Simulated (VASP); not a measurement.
The system is ZrSnO4.

```xyz
6
Lattice="3.6093 0.0000 0.0000 0.0000 3.6093 0.0000 0.0000 0.0000 5.4434" Properties=species:S:1:pos:R:3 pbc="T T T"
Zr    1.8046    1.8046    2.7217
Sn    0.0000    0.0000    0.0000
O     1.8046    0.0000    3.6936
O     0.0000    1.8046    4.4493
O     0.0000    1.8046    1.7498
O     1.8046    0.0000    0.9941
```

```yaml
Program: VASP 6.6.1
Task: relaxation of cell and atoms
Functional: r2SCAN
Potentials_or_basis: VASP PAW PBE potentials, release 64 (Zr_sv, Sn_d, O)
Cutoff: 600 eV
k_mesh: 6 × 6 × 4
Occupations: fermi-dirac, width 0.02 eV
Spin: no spin polarisation
```

At the start: pressure -5.5 GPa; volume 11.82 Å³/atom.

Q: How do energy, volume and symmetry change on relaxing?

A: Over 11 steps the energy falls by 6.9 meV/atom and the volume is 11.44 Å³/atom (-3.2 %); space group P-4m2 (No. 115, to 0.1 Å) before and after.

The path:
```
step  energy change (eV)  largest force (eV/Å)  pressure (GPa)  volume (Å³)
   1              0.0000                0.2344           -5.53        70.91
   2              0.0241                0.4786            8.37        66.80
   3             -0.0337                0.2466            0.08        69.09
   4             -0.0382                0.0946           -0.07        68.98
   5             -0.0387                0.1237           -0.11        68.94
   6             -0.0400                0.0839           -0.05        68.84
   7             -0.0411                0.0207            0.04        68.68
   8             -0.0412                0.0058            0.07        68.63
   9             -0.0412                0.0066            0.08        68.62
  10             -0.0412                0.0106           -0.20        68.70
  11             -0.0412                0.0034            0.02        68.64
```

Final structure:
```cif
data_structure
_symmetry_space_group_name_H-M 'P 1'
_symmetry_Int_Tables_number 1
_cell_length_a 3.5809
_cell_length_b 3.5809
_cell_length_c 5.3531
_cell_angle_alpha 90.000
_cell_angle_beta 90.000
_cell_angle_gamma 90.000
_cell_volume 68.64
loop_
_atom_site_label
_atom_site_type_symbol
_atom_site_fract_x
_atom_site_fract_y
_atom_site_fract_z
_atom_site_occupancy
Zr1 Zr 0.50000 0.50000 0.50000 1
Sn1 Sn 0.00000 0.00000 0.00000 1
O1 O 0.50000 0.00000 0.68391 1
O2 O 0.00000 0.50000 0.81605 1
O3 O 0.00000 0.50000 0.31609 1
O4 O 0.50000 0.00000 0.18395 1
```

Caveat: the PAW data sets were made with another functional, which shifts forces and pressure a little.

Time and hardware: the r2SCAN cell relaxation behind this (6 atoms in its input) needed 77 min (wall time) on one MPI rank of Intel Xeon 8259CL. Launch command: `mpirun -np 1 vasp_std > vasp.out`. The host was shared with other jobs.
